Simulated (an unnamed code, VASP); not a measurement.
One calculation of SbAs, two programs

File INCAR:

```
SYSTEM = SbAs
ALGO     = Normal         ! electronic algorithm
DIPOL    = 0.5 0.5 0.500
EDIFF    = 1E-6           ! SCF threshold, eV
ENCUT    = 400            ! plane-wave cutoff, eV
GGA      = PE             ! functional
GGA_COMPAT= .False.      
IDIPOL   = 3            
ISIF     = 2              ! what is computed and relaxed
ISMEAR   = 0              ! smearing method
IVDW     = 12             ! dispersion correction
LASPH    = .True.         ! aspherical terms in the spheres
LCHARG   = .False.        ! write CHGCAR
LDIPOL   = .True.       
LREAL    = .False.        ! projectors in reciprocal space
LWAVE    = .False.        ! write WAVECAR
NBANDS   = 12             ! bands
NELM     = 120            ! most SCF steps
NELMDL   = -8           
PREC     = Accurate       ! precision mode
SIGMA    = 0.02           ! smearing width, eV
```

File KPOINTS:

```
k-points
0
Gamma
  9 9 1
  0 0 0
```

Contents of POSCAR:

```
SbAs
1.0
    3.8920000000      0.0000000000      0.0000000000
   -1.9460000000      3.3705708715      0.0000000000
    0.0000000000      0.0000000000     28.0000000000
As Sb
1 1
Direct
    0.3333333333      0.6666666667      0.5116250000
    0.6666666667      0.3333333333      0.4883750000
```

Input for the unnamed code:

```yaml
crystal:
  lattice:
    - [3.892, 0.0, 0.0]
    - [-1.946, 3.3705708715, 0.0]
    - [0.0, 0.0, 28.0]
  atoms:
    - { symbol: As, position: [0.3333333333, 0.6666666667, 0.511625] }
    - { symbol: Sb, position: [0.6666666667, 0.3333333333, 0.488375] }
  periodic: [true, true, false]
basis:
  ecutwfc: 420
kpoints:
  mp_grid: { grid: [9, 9, 1] }
hamiltonian:
  xc: pbe
  dispersion: d3bj
scf:
  occupations: { method: gaussian, width: 0.02 }
output:
  forces: true
  stress: true
  eigenvalues: true
```

Alike in both runs: task single point; functional PBE; dispersion D3(BJ); k mesh 9 × 9 × 1; occupations gaussian, width 0.02 eV; no spin polarisation.

```csv
,VASP,unnamed code
version,VASP 6.6.1,unnamed code
potentials or method,"VASP PAW PBE potentials, release 64 (As, Sb), cutoff 400 eV","scalar-relativistic, plane waves, PAW"
valence electrons in the cell,10,30
```

VASP gave:

- gap on the k mesh at the Fermi level (eV): none
- rms of the force components (eV/Å): 2.694

Task: Estimate the unnamed code's values.

Result: gap on the k mesh at the Fermi level (eV): none; rms of the force components (eV/Å): 2.672.

Atom by atom the forces differ by 0.022 eV/Å (rms over components). A gap of «none» marks a metal or a gap that the smearing closes. VASP's potentials hold 10 valence electrons a cell and the unnamed code's 30, so a difference there can come from the potentials and not from the codes.

Spin-orbit coupling is off throughout.

How long it took:

|  | unnamed code | VASP |
| --- | --- | --- |
| wall time | 7.2 s | not given |
| run on | 1 thread | 1 core |
| processor | Intel Xeon Platinum 8375C (Ice Lake) | Intel Xeon 6975P-C (Granite Rapids) |
| launch command | `dft run input.yaml --threads 1 --pin off --max-ram 3072MiB --backend cpu --events-out ev --progress --plain --runs-dir out` | `mpirun -np 1 vasp_std > vasp.out` |

Each run was timed once on a host shared with other jobs, which can slow it. A time includes anything else that the run computed. The unnamed code was a development build. These times show the scale of the cost.
